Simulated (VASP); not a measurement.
# NiO (Fm-3m) in VASP: notebook, part 2 of 2

VASP 6.6.1. The steps go on from the part before.

## 5. Relaxation of cell and atoms, PBE, collinear spin, ferromagnetic start

This run uses another cell than the first one, of 9.17 Å³/atom, 1.034 times its volume.

INCAR

```
SYSTEM = NiO
PREC     = Accurate       ! precision mode
ENCUT    = 600            ! plane-wave cutoff, eV
EDIFF    = 1E-7           ! SCF threshold, eV
ISMEAR   = 0              ! smearing method
SIGMA    = 0.1            ! smearing width, eV
LREAL    = .False.        ! projectors in reciprocal space
LASPH    = .True.         ! aspherical terms in the spheres
NELM     = 150            ! most SCF steps
ALGO     = Normal         ! electronic algorithm
ISIF     = 3              ! what is computed and relaxed
LWAVE    = .False.        ! write WAVECAR
LCHARG   = .False.        ! write CHGCAR
ISPIN    = 2              ! spin polarisation
MAGMOM   = 1.62 0.33      ! initial moments
LORBIT   = 11             ! projections on sites
LMAXMIX  = 4              ! l up to which the mixer works
GGA      = PE             ! functional
IBRION   = 2              ! ionic algorithm
NSW      = 100            ! ionic steps
EDIFFG   = -0.005         ! ionic threshold
```

KPOINTS

```
Automatic mesh
0
Gamma
  18 18 18
  0 0 0
```

POSCAR

```
NiO
1.0
    0.0000000000      2.0931687937      2.0931687937
    2.0931687937      0.0000000000      2.0931687937
    2.0931687937      2.0931687937      0.0000000000
Ni O
1 1
Direct
    0.0000000000      0.0000000000      0.0000000000
    0.5000000000      0.5000000000      0.5000000000
```

Run with:

```
$ cat potpaw_PBE.64/Ni/POTCAR potpaw_PBE.64/O/POTCAR > POTCAR
$ mpirun -np 1 vasp_std > vasp.out
```

Wall time 2.3 min (1 thread of Intel Xeon 6975P-C, shared host); peak memory 0.23 GiB.

The run converged. Its results:

```
Free energy                                           : -11.4829 eV
Relaxed volume                                        : 9.33 Å³/atom
Relaxed cell                                          : a = 2.978 Å, b = 2.978 Å, c = 2.978 Å, α = 60.00°, β = 60.00°, γ = 60.00°
Space group after relaxing (to 0.05 Å)                : Fm-3m (No. 225)
Energy gained by relaxing                             : 1.5 meV/atom
Ionic steps                                           : 3
Pressure after relaxing                               : 0.0 GPa
Net moment                                            : 1.76 μB per cell
Site moments                                          : Ni +1.45; O +0.27 μB
Valence electrons inside the program's atomic spheres : Ni 8.94; O 4.97
```

Step by step:
```tsv
step	energy change (eV)	largest force (eV/Å)	pressure (GPa)	volume (Å³)
1	0.0000	0.0000	3.02	18.34
2	-0.0025	0.0000	-1.18	18.80
3	-0.0031	0.0000	0.00	18.67
```

Final structure:
```cif
data_structure
_symmetry_space_group_name_H-M 'P 1'
_symmetry_Int_Tables_number 1
_cell_length_a 2.9777
_cell_length_b 2.9777
_cell_length_c 2.9777
_cell_angle_alpha 60.000
_cell_angle_beta 60.000
_cell_angle_gamma 60.000
_cell_volume 18.67
loop_
_atom_site_label
_atom_site_type_symbol
_atom_site_fract_x
_atom_site_fract_y
_atom_site_fract_z
_atom_site_occupancy
Ni1 Ni 0.00000 0.00000 0.00000 1
O1 O 0.50000 0.50000 0.50000 1
```

Levels at points of the mesh, in eV from the Fermi level:
Spin up:
```
           k point  band 7  band 8  band 9  band 10  band 11  band 12
(0.00, 0.00, 0.00)   -2.60   -2.60   -2.60     1.40    17.78    18.74
(0.50, 0.00, 0.00)   -1.42    0.24    0.24     5.55     9.73    13.85
(0.50, 0.50, 0.00)   -2.28   -1.65   -1.65     5.98    10.41    12.13
```
Spin down:
```
           k point  band 3  band 4  band 5  band 6  band 7  band 8  band 9  band 10  band 11  band 12
(0.00, 0.00, 0.00)   -2.38   -2.38   -1.79   -1.79   -1.79   -0.55   -0.55     1.75    17.72    18.95
(0.50, 0.00, 0.00)   -4.63   -4.63   -0.93   -0.93   -0.57    2.17    2.17     5.72    10.25    14.14
(0.50, 0.50, 0.00)   -3.70   -3.70   -2.71   -0.75   -0.75   -0.14    0.35     6.43    10.76    12.38
```

Caveat: a cell with one magnetic atom can't hold antiferromagnetic order, which such compounds often take; semilocal functionals often make such compounds metallic where correlation or magnetic order opens a gap, which also shifts bond lengths.

## 6. Single point, PBE, collinear spin, ferromagnetic start

INCAR

```
PREC     = Accurate       # precision mode
ENCUT    = 520            # plane-wave cutoff, eV
EDIFF    = 1E-7           # SCF threshold, eV
ISMEAR   = 0              # smearing method
SIGMA    = 0.1            # smearing width, eV
LREAL    = F              # projectors in reciprocal space
LASPH    = T              # aspherical terms in the spheres
NELM     = 150            # most SCF steps
ALGO     = Normal         # electronic algorithm
ISIF     = 2              # what is computed and relaxed
LWAVE    = F              # write WAVECAR
LCHARG   = T              # write CHGCAR
ISPIN    = 2              # spin polarisation
MAGMOM   = 1.6 1.6 1.6 1.6 0.32 0.32 0.32 0.32 # initial moments
LORBIT   = 11             # projections on sites
LMAXMIX  = 4              # l up to which the mixer works
GGA      = PE             # functional
LELF     = T              # ELF
LVHAR    = T            
NBANDS   = 46             # bands
```

KPOINTS

```
Automatic mesh
0
Gamma
  8 8 8
```

POSCAR

```
NiO
1.0
    4.2172465346      0.0000000000      0.0000000000
    0.0000000000     -4.2172465346      0.0000000000
    0.0000000000      0.0000000000     -4.2172465346
Ni O
4 4
Direct
    0.0000000000      1.0000000000      1.0000000000
    0.5000000000      0.5000000000      1.0000000000
    0.5000000000      1.0000000000      0.5000000000
    0.0000000000      0.5000000000      0.5000000000
    0.5000000000      0.0000000000      0.0000000000
    0.0000000000      0.5000000000      0.0000000000
    0.0000000000      0.0000000000      0.5000000000
    0.5000000000      0.5000000000      0.5000000000
```

Potentials or basis: VASP PAW PBE potentials, release 64 (Ni, O).

Run with:

```
$ cat potpaw_PBE.64/Ni/POTCAR potpaw_PBE.64/O/POTCAR > POTCAR
$ mpirun -np 1 vasp_std > vasp.out
```

It took 2.2 min on 1 thread of Intel Xeon Platinum 8559C (Emerald Rapids), shared host; peak memory 0.31 GiB.

It converged, with:

```yaml
Free_energy: -45.9272 eV
Pressure: -0.3 GPa
Net_moment: 7.17 μB per cell
Site_moments: Ni +1.47; O +0.28 μB
Valence_electrons_inside_the_program's_atomic_spheres: Ni 8.93; O 4.97
```

Levels at points of the mesh, in eV from the Fermi level:
Spin up:
```
           k point  band 33  band 34  band 35  band 36  band 37  band 38  band 39  band 40
(0.00, 0.00, 0.00)    -1.65    -1.65    -1.65    -1.65     1.40     5.96     5.96     5.96
(0.50, 0.00, 0.00)    -1.54    -1.54    -1.27    -1.27     5.19     5.19     8.24     8.24
(0.50, 0.50, 0.00)     0.09     0.09     0.09     0.09     6.86     6.86     6.86     6.86
(0.50, 0.50, 0.50)     0.23     0.23     0.23     0.23     5.56     5.56     5.56     5.56
```
Spin down:
| k point | band 25 | band 26 | band 27 | band 28 | band 29 | band 30 | band 31 | band 32 |
| --- | --- | --- | --- | --- | --- | --- | --- | --- |
| (0.00, 0.00, 0.00) | -0.74 | -0.74 | -0.74 | -0.74 | -0.52 | -0.52 | -0.11 | -0.11 |
| (0.50, 0.00, 0.00) | -0.69 | -0.69 | -0.69 | -0.69 | -0.32 | -0.32 | 0.25 | 0.25 |
| (0.50, 0.50, 0.00) | -0.61 | -0.61 | -0.61 | -0.61 | 0.30 | 0.30 | 0.30 | 0.30 |
| (0.50, 0.50, 0.50) | -0.56 | -0.56 | -0.56 | -0.56 | 2.19 | 2.19 | 2.19 | 2.19 |

Caveat: semilocal functionals often make such compounds metallic where correlation or magnetic order opens a gap, which also shifts bond lengths. With open d or f shells a metallic result of PBE can be an artefact of self-interaction; +U or a hybrid may open a gap.

## 7. Overview

```csv
task,cell,k mesh,cutoff (eV),gap on the mesh (eV),pressure (GPa),moment (μB)
relaxation of cell and atoms,"relaxed to 10 GPa from a = 2.927 Å, angles 60.0°, 2 atoms",18 × 18 × 18,600,none,9.9,1.61
relaxation of cell and atoms,"relaxed to 5 GPa from a = 2.953 Å, angles 60.0°, 2 atoms",18 × 18 × 18,600,none,5.0,1.68
single point,"a = 2.981 Å, angles 60.0°, 2 atoms",18 × 18 × 18,520,none,-0.4,1.77
relaxation of cell and atoms,"relaxed from a = 2.960 Å, angles 60.0°, 2 atoms",18 × 18 × 18,600,none,0.0,1.76
single point,"a = 4.217 Å, 8 atoms",8 × 8 × 8,520,none,-0.3,7.17
```

Alike in all rows: level PBE; potentials or basis VASP PAW PBE potentials, release 64 (Ni, O); spin collinear, ferromagnetic start; smearing gaussian 0.1 eV.

Caveats: semilocal functionals often make such compounds metallic where correlation or magnetic order opens a gap, which also shifts bond lengths; a cell with one magnetic atom can't hold antiferromagnetic order, which such compounds often take (some runs); the cell is relaxed towards a set pressure, so the enthalpy falls and the energy may rise (some runs).

Absolute energies hang on the potentials; compare differences alone.
